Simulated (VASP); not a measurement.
# Al2CoS4 (P1) in VASP: single point with PBEsol

Aim: the single point of Al2CoS4 with PBEsol.

Program: VASP 6.6.1. These are calculated values, not measurements. Logs are shortened: lines on timing, memory, paths and dates and some standing lists are left out, and cuts for length are marked.

## 1. The cell of the first run

The typed cell holds 14 atoms: a = 7.191 Å, b = 6.888 Å, c = 6.839 Å, α = 61.19°, β = 61.51°, γ = 58.40°.

## 2. Single point, PBEsol

The input, INCAR:

```
ALGO = Normal
EDIFF = 1E-6
ENCUT = 600
GGA = PS
GGA_COMPAT = F
ISIF = 2
ISMEAR = -1
LASPH = T
LCHARG = F
LREAL = F
LWAVE = F
NBANDS = 52
NELM = 120
PREC = Accurate
SIGMA = 0.0161
```

The input, KPOINTS:

```
Automatic mesh
0
Gamma
  3 3 3
  0 0.5 0
```

The input, POSCAR:

```
Al2CoS4
1.0
   -0.1151740000      4.9591640000      5.2068130000
    4.7043340000      0.0606040000      5.0310350000
    4.7964660000      4.8755190000     -0.0315280000
Al Co S
4 2 8
Direct
    0.0097630000      0.9868460000      0.0033330000
    0.4928460000      0.0010770000      0.0107880000
    0.9867960000      0.0022060000      0.4984430000
    0.0074270000      0.4963000000      0.9927260000
    0.3711480000      0.3720450000      0.3805780000
    0.6197960000      0.6217040000      0.6291440000
    0.2278600000      0.2389300000      0.2421310000
    0.2177100000      0.7459960000      0.7757120000
    0.2389790000      0.2430310000      0.7966450000
    0.7692530000      0.2070450000      0.7577250000
    0.7980010000      0.2425510000      0.2343970000
    0.7834740000      0.7509190000      0.7727230000
    0.2462190000      0.7939190000      0.2323190000
    0.7517610000      0.7545150000      0.2110580000
```

Potentials or basis: VASP PAW PBE potentials, release 64 (Al, Co, S).

Launch:

```sh
$ cat potpaw_PBE.64/Al/POTCAR potpaw_PBE.64/Co/POTCAR potpaw_PBE.64/S/POTCAR > POTCAR
$ mpirun -np 1 vasp_std > vasp.out
```

OUTCAR:

```text
EDIFF = 1E-6
   ENCUT = 600
   GGA = PS
   ISIF = 2
   ISMEAR = -1
   LASPH = T
   LREAL = F
   NELM = 120
   PREC = Accurate

 ion  position               nearest neighbor table
   1  0.010  0.987  0.003-   8 2.25  13 2.30  11 2.34  10 2.38   9 2.50  14 2.54   3 3.36
   2  0.493  0.001  0.011-  14 2.26   7 2.27   9 2.29  13 2.34  12 2.38  10 2.50
   3  0.987  0.002  0.498-  11 2.22  10 2.24  13 2.31  12 2.36   7 2.46   8 2.49   1 3.36
   4  0.007  0.496  0.993-   9 2.17  12 2.18   7 2.30  14 2.30   8 2.36  11 2.38
   5  0.371  0.372  0.381-   7 2.36  13 2.36   9 2.38  11 2.51
   6  0.620  0.622  0.629-  10 2.31   8 2.36  14 2.39  12 2.49
   7  0.228  0.239  0.242-   2 2.27   4 2.30   5 2.36   3 2.46
   8  0.218  0.746  0.776-   1 2.25   6 2.36   4 2.36   3 2.49
   9  0.239  0.243  0.797-   4 2.17   2 2.29   5 2.38   1 2.50
  10  0.769  0.207  0.758-   3 2.24   6 2.31   1 2.38   2 2.50
  11  0.798  0.243  0.234-   3 2.22   1 2.34   4 2.38   5 2.51
  12  0.783  0.751  0.773-   4 2.18   3 2.36   2 2.38   6 2.49
  13  0.246  0.794  0.232-   1 2.30   3 2.31   2 2.34   5 2.36
  14  0.752  0.755  0.211-   2 2.26   4 2.30   6 2.39   1 2.54

  LATTYP: Found a triclinic cell.
 ALAT       =     6.9872339943
 B/A-ratio  =     1.4701784799
 C/A-ratio  =     0.9788461776
 COS(alpha) =     0.0087509083
 COS(beta)  =     0.5038166076
 COS(gamma) =     0.7149151837

  Lattice vectors:

 A1 = (  -0.0921320000,  -4.8149150000,   5.0625630000)
 A2 = (  -0.2073060000,   0.1442490000,  10.2693760000)
 A3 = (  -4.7964660000,  -4.8755190000,   0.0315280000)

Analysis of symmetry for initial positions (statically):
=====================================================================
 Subroutine PRICEL returns:
 Original cell was already a primitive cell.

 Routine SETGRP: Setting up the symmetry group for a
 triclinic supercell.

 Subroutine GETGRP returns: Found  1 space group operations
 (whereof  1 operations were pure point group operations)
 out of a pool of  2 trial point group operations.

The static configuration has the point symmetry C_1 .

Analysis of symmetry for dynamics (positions and initial velocities):
=====================================================================
 Subroutine PRICEL returns:
 Original cell was already a primitive cell.

 Routine SETGRP: Setting up the symmetry group for a
 triclinic supercell.

 Subroutine GETGRP returns: Found  1 space group operations
 (whereof  1 operations were pure point group operations)
 out of a pool of  2 trial point group operations.

The dynamic configuration has the point symmetry C_1 .

 Subroutine INISYM returns: Found  1 space group operations
 (whereof  1 operations are pure point group operations),
 and found     1 'primitive' translations

----------------------------------------------------------------------------------------

                                     Primitive cell

  volume of cell :     241.1417

  direct lattice vectors                    reciprocal lattice vectors
    -0.115174000  4.959164000  5.206813000    -0.101727832  0.100685661  0.093909056
     4.704334000  0.060604000  5.031035000     0.105922258 -0.103551876  0.100969677
     4.796466000  4.875519000 -0.031528000     0.102156446  0.103980510 -0.096775251

  length of vectors
     7.191486233  6.888087136  6.839427288     0.171187222  0.179269047  0.174966668

  position of ions in fractional coordinates (direct lattice)
     0.009763000  0.986846000  0.003333000
     0.492846000  0.001077000  0.010788000
     0.986796000  0.002206000  0.498443000
     0.007427000  0.496300000  0.992726000
     0.371148000  0.372045000  0.380578000
     0.619796000  0.621704000  0.629144000
     0.227860000  0.238930000  0.242131000
     0.217710000  0.745996000  0.775712000
     0.238979000  0.243031000  0.796645000
     0.769253000  0.207045000  0.757725000
     0.798001000  0.242551000  0.234397000
     0.783474000  0.750919000  0.772723000
     0.246219000  0.793919000  0.232319000
     0.751761000  0.754515000  0.211058000

  ion indices of the primitive-cell ions
   primitive index   ion index
                 1           1
                 2           2
[... 26 lines left out ...]
     0.034052149  0.034660170 -0.032258417     0.000000000  0.000000000  0.333333333

  Length of vectors
     0.057062407  0.059756349  0.058322223

  Shift w.r.t. Gamma in fractional coordinates (k-lattice)
     0.000000000  0.500000000  0.000000000

 Subroutine IBZKPT returns following result:
 ===========================================

 Found     14 irreducible k-points:

 Following reciprocal coordinates:
            Coordinates               Weight
  0.000000  0.166667  0.000000      2.000000
  0.333333  0.166667  0.000000      2.000000
 -0.333333  0.166667  0.000000      2.000000
  0.000000  0.500000  0.000000      1.000000
  0.333333  0.500000 -0.000000      2.000000
 -0.000000  0.166667  0.333333      2.000000
  0.333333  0.166667  0.333333      2.000000
 -0.333333  0.166667  0.333333      2.000000
  0.000000  0.500000  0.333333      2.000000
  0.333333  0.500000  0.333333      2.000000
 -0.333333  0.500000  0.333333      2.000000
  0.000000 -0.166667  0.333333      2.000000
  0.333333 -0.166667  0.333333      2.000000
 -0.333333 -0.166667  0.333333      2.000000
   k-points           NKPTS =     14   k-points in BZ     NKDIM =     14   number of bands    NBANDS=     52
   number of dos      NEDOS =    301   number of ions     NIONS =     14
   total plane-waves  NPLWV = 188160
   dimension x,y,z NGX =    60 NGY =   56 NGZ =   56
   dimension x,y,z NGXF=   120 NGYF=  112 NGZF=  112
   ions per type =               4   2   8
   NGX,Y,Z   is equivalent  to a cutoff of  13.87, 13.52, 13.61 a.u.
   NGXF,Y,Z  is equivalent  to a cutoff of  27.74, 27.03, 27.22 a.u.
 SYSTEM =  unknown system
   PREC   = accura    normal or accurate (medium, high low for compatibility)
   ISTART =      0    job   : 0-new  1-cont  2-samecut
   ICHARG =      2    charge: 1-file 2-atom 10-const
   ISPIN  =      1    spin polarized calculation?
   LNONCOLLINEAR =      F non collinear calculations
   LSORBIT =      F    spin-orbit coupling
   LASPH  =      T    aspherical Exc in radial PAW
   ENCUT  =  600.0 eV  44.10 Ry    6.64 a.u.  14.36 13.76 13.66*2*pi/ulx,y,z
   NELM   =    120;   NELMIN=  2; NELMDL= -5     # of ELM steps
   EDIFF  = 0.1E-05   stopping-criterion for ELM
   LREAL  =      F    real-space projection
   EDIFFG = 0.1E-04   stopping-criterion for IOM
   NSW    =      0    number of steps for IOM
   IBRION =     -1    ionic relax: 0-MD 1-quasi-New 2-CG
   NFREE  =      0    steps in history (QN), initial steepest desc. (CG)
   ISIF   =      2    stress and relaxation
   ISYM   =      2    0-nonsym 1-usesym 2-fastsym
   POTIM  = 0.5000    time-step for ionic-motion
   TEBEG  =    0.0;   TEEND  =   0.0 temperature during run
   PSTRESS=    0.0 pullay stress
   NELECT =      78.0000    total number of electrons
   NUPDOWN=      -1.0000    fix difference up-down
   EMIN   =  10.00;   EMAX   =-10.00  energy-range for DOS
   EFERMI =   0.00;   METHOD = LEGACY
   ISMEAR =    -1;   SIGMA  =   0.02  broadening in eV -4-tet -1-fermi 0-gaus
   EFERMI_NEDOS =   21; number of points for ismear=-14 and -15
   IALGO  =     38    algorithm
   IMIX   =      4    mixing-type and parameters
     AMIX     =   0.40;   BMIX     =  1.00
     AMIX_MAG =   1.60;   BMIX_MAG =  1.00
  volume/ion in A,a.u.               =      17.22       116.24
  Fermi-wavevector in a.u.,A,eV,Ry     =   1.123783  2.123641 17.182624  1.262887
  Thomas-Fermi vector in A             =   2.260451
   LORBIT       =      0    0 simple, 1 ext, 2 COOP (PROOUT), +10 PAW based schemes
   GGA     = PS    functional components
   LHFCALC =     F    Hartree Fock is set to
   AEXX    =    0.0000 exact exchange contribution
   IVDW    =     0    specifies the selected vdW correction
   LEPSILON=     F    determine dielectric tensor
   LRPA    =     F    only Hartree local field effects (RPA)
 non-spin polarized calculation
  energy-cutoff  :      600.00
  volume of cell :      241.14
 maximum number of plane-waves:      8065
 NGX is ok and might be reduce to    60
   NGX = 29   NGY = 27   NGZ = 27

 number of electron      77.9999998 magnetization

 Free energy of the ion-electron system (eV)
  ---------------------------------------------------
  ext. energy  EPLUGINS =         0.00000000
  ---------------------------------------------------
  free energy    TOTEN  =       -74.74728837 eV

  energy without entropy =      -74.73028627  energy(sigma->0) =      -74.73878732

 E-fermi :   6.1073     XC(G=0): -10.2570

 val. band max:        6.0922321466   @ k =   0.0000  -0.1667   0.3333
 cond. band min:       6.1076061920   @ k =   0.3333   0.5000   0.3333
 fundamental gap:      0.0153740455
 Fermi energy:         6.1073209597

 k-point     1 :       0.0000    0.1667    0.0000
  band No.  band energies     occupation
      1      -9.1939      2.00000
      2      -7.8168      2.00000
      3      -7.0505      2.00000
      4      -6.9902      2.00000
      5      -6.8284      2.00000
      6      -6.6786      2.00000
[... 745 lines left out ...]
     50      11.3477      0.00000
     51      11.6439      0.00000
 [bands above 51 left out]

------------------------ aborting loop because EDIFF is reached ----------------------------------------

  FORCE on cell =-STRESS in cart. coord.  units (eV):
  Direction    XX          YY          ZZ          XY          YZ          ZX
  --------------------------------------------------------------------------------------
  -------------------------------------------------------------------------------------
  Total        9.0649711      7.0194881     -5.4592872      0.2364171     -1.4114438      2.1130959
  in kB       60.2288782     46.6384162    -36.2722331      1.5707868     -9.3778210     14.0396914
  external PRESSURE =      23.5316871 kB  Pullay stress =       0.0000000 kB

 VOLUME and BASIS-vectors are now :
 -----------------------------------------------------------------------------
  energy-cutoff  :      600.00
  volume of cell :      241.14
      direct lattice vectors                 reciprocal lattice vectors
    -0.115174000  4.959164000  5.206813000    -0.101727832  0.100685661  0.093909056
     4.704334000  0.060604000  5.031035000     0.105922258 -0.103551876  0.100969677
     4.796466000  4.875519000 -0.031528000     0.102156446  0.103980510 -0.096775251

 POSITION                                       TOTAL-FORCE (eV/Angst)
 -----------------------------------------------------------------------------------
      4.65732      0.12447      5.01559         0.537553     -0.477692     -0.062682
      0.00005      2.49677      2.57124        -0.527206     -0.024220      0.607648
      2.28749      7.32399      5.13345        -0.293735      1.095866      0.242570
      7.09548      4.90696      2.50428         1.093045      0.964227     -0.061146
      3.53291      3.71865      3.79227        -0.058172      0.025127      0.042320
      5.87099      6.17875      6.33514        -0.054974      0.085461      0.211521
      2.25914      2.32499      2.38086         2.014597      1.998830      1.228599
      7.20502      4.90687      4.86225        -1.622096      0.722427      1.468615
      4.93686      5.08392      2.44190        -3.327619     -1.682537      0.809064
      4.51981      7.52170      5.02312         2.301411     -1.020064      0.906712
      2.17341      5.11492      5.36793         1.015991     -2.256141     -1.646663
      7.14868      7.69831      7.83294        -1.454822     -3.438394     -1.410775
      4.82081      2.40183      5.26893        -1.679595      1.680185     -1.881410
      4.47524      4.80285      7.70362         2.055624      2.326928     -0.454372
 -----------------------------------------------------------------------------------
    total drift:                                0.000292     -0.000314      0.000388

  FREE ENERGIE OF THE ION-ELECTRON SYSTEM (eV)
  ---------------------------------------------------
  free  energy   TOTEN  =       -74.7472883720 eV

  energy  without entropy=      -74.7302862749  energy(sigma->0) =      -74.73878732
```

Run time: 7.6 min. Hardware: 1 thread of Intel Xeon (Emerald Rapids), shared host; peak memory 0.55 GiB.

What came out:

- Free energy: -74.7473 eV
- Pressure: 2.4 GPa
- Largest force: 3.991 eV/Å
- Band gap on the k mesh: zero (bands 39 and 40 overlap by 0.14 eV)

Forces on the atoms (eV/Å):
```
Al   0.538 -0.478 -0.063
Al  -0.527 -0.024  0.608
Al  -0.294  1.096  0.243
Al   1.093  0.964 -0.061
Co  -0.058  0.025  0.042
Co  -0.055  0.085  0.212
S    2.015  1.999  1.229
S   -1.622  0.722  1.469
S   -3.328 -1.683  0.809
S    2.301 -1.020  0.907
S    1.016 -2.256 -1.647
S   -1.455 -3.438 -1.411
S   -1.680  1.680 -1.881
S    2.056  2.327 -0.454
```

Caveat: the k points lie up to 0.38 Å⁻¹ apart; the PAW data sets were made with another functional, which shifts forces and pressure a little; the run has no spin polarisation.
